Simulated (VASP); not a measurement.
Input of a VASP 6.6.1 run:

Contents of INCAR:

```
SYSTEM = C
  PREC = Accurate
  ENCUT = 600
  EDIFF = 1E-6
  ISMEAR = 0
  SIGMA = 0.01
  LREAL = .False.
  LASPH = .True.
  NELM = 120
  ALGO = Normal
  ISIF = 2
  LWAVE = .False.
  LCHARG = .True.
  GGA = PS
  LELF = .True.
  LVHAR = .True.
  NBANDS = 16
  GGA_COMPAT = .False.
```

File KPOINTS:

```
regular mesh
0
Gamma
  10 10 4
  0 0 0
```

Contents of POSCAR:

```
C
1.0
    2.4711296406      0.0000000000      0.0000000000
   -1.2355648203      2.1400610448      0.0000000000
    0.0000000000      0.0000000000      7.2638211950
C
4
Direct
    0.0000000000      0.0000000000      0.0025001779
    0.0000000000      0.0000000000      0.5025001779
    0.3333333333      0.6666666667      0.0024998221
    0.6666666667      0.3333333333      0.5024998221
```

Potentials or basis: VASP PAW PBE potentials, release 64 (C).

Command:

```bash
$ cat potpaw_PBE.64/C/POTCAR > POTCAR
$ mpirun -np 1 vasp_std > vasp.out
```

Q: Predict the pressure.

A: -3.6 GPa.

Stress tensor (GPa, compression positive):
```
-5.26  0.00  0.00
 0.00 -5.26  0.00
 0.00  0.00 -0.18
```

Caveat: the cell differs from its parent crystal (in-plane strain +0.005); the stress differs along the axes, from -5 to -0 GPa; this functional lacks dispersion, which binds layers or chains, so the pressure and a relaxed spacing across them are unreliable; the PAW data sets were made with another functional, which shifts forces and pressure a little.

The PBEsol single point behind this (4 atoms in its input) took 16 s of wall time on one MPI rank of Intel Xeon Platinum 8488C (Sapphire Rapids). The host was shared, so the time is rough.
